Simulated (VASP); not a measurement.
Input of a VASP 6.6.1 run:

INCAR

```
PREC     = Accurate       # precision mode
ENCUT    = 500            # plane-wave cutoff, eV
EDIFF    = 1E-7           # SCF threshold, eV
ISMEAR   = -1             # smearing method
SIGMA    = 0.1            # smearing width, eV
LREAL    = F              # projectors in reciprocal space
LASPH    = T              # aspherical terms in the spheres
NELM     = 120            # most SCF steps
ALGO     = Normal         # electronic algorithm
ISIF     = 3              # what is computed and relaxed
LWAVE    = F              # write WAVECAR
LCHARG   = F              # write CHGCAR
GGA      = PE             # functional
IBRION   = 2              # ionic algorithm
NSW      = 60             # ionic steps
EDIFFG   = -0.03          # ionic threshold
GGA_COMPAT= F            
NELMIN   = 4
```

KPOINTS

```
regular mesh
0
Gamma
  9 9 9
```

The input POSCAR:

```
ZrB
1.0
    0.0000000000      2.4550000000      2.4550000000
    2.4550000000      0.0000000000      2.4550000000
    2.4550000000      2.4550000000      0.0000000000
Zr B
1 1
Direct
    0.0000000000      0.0000000000      0.0000000000
    0.5000000000      0.5000000000      0.5000000000
```

Potentials or basis: VASP PAW PBE potentials, release 64 (Zr_sv, B).

The run is started by

```bash
$ cat potpaw_PBE.64/Zr_sv/POTCAR potpaw_PBE.64/B/POTCAR > POTCAR
$ mpirun -np 1 vasp_std > vasp.out
```

Q: Predict the band gap on the k mesh.

A: Zero (an odd number of electrons rules out a gap without spin polarisation).

Q: Estimate the relaxed volume.

A: 14.76 Å³/atom.

Final structure:
```
Zr B
1.0
     0.00000    2.45301    2.45301
     2.45301    0.00000    2.45301
     2.45301    2.45301    0.00000
Zr B
1 1
Direct
  0.00000 0.00000 0.00000
  0.50000 0.50000 0.50000
```

Caveat: an odd number of electrons without spin polarisation forces a metal; a magnetic or distorted state may lie lower.

The PBE cell relaxation behind this (2 atoms in its input) needed 38 s (wall time) on one MPI rank of Intel Xeon (Emerald Rapids). The host was shared with other jobs.
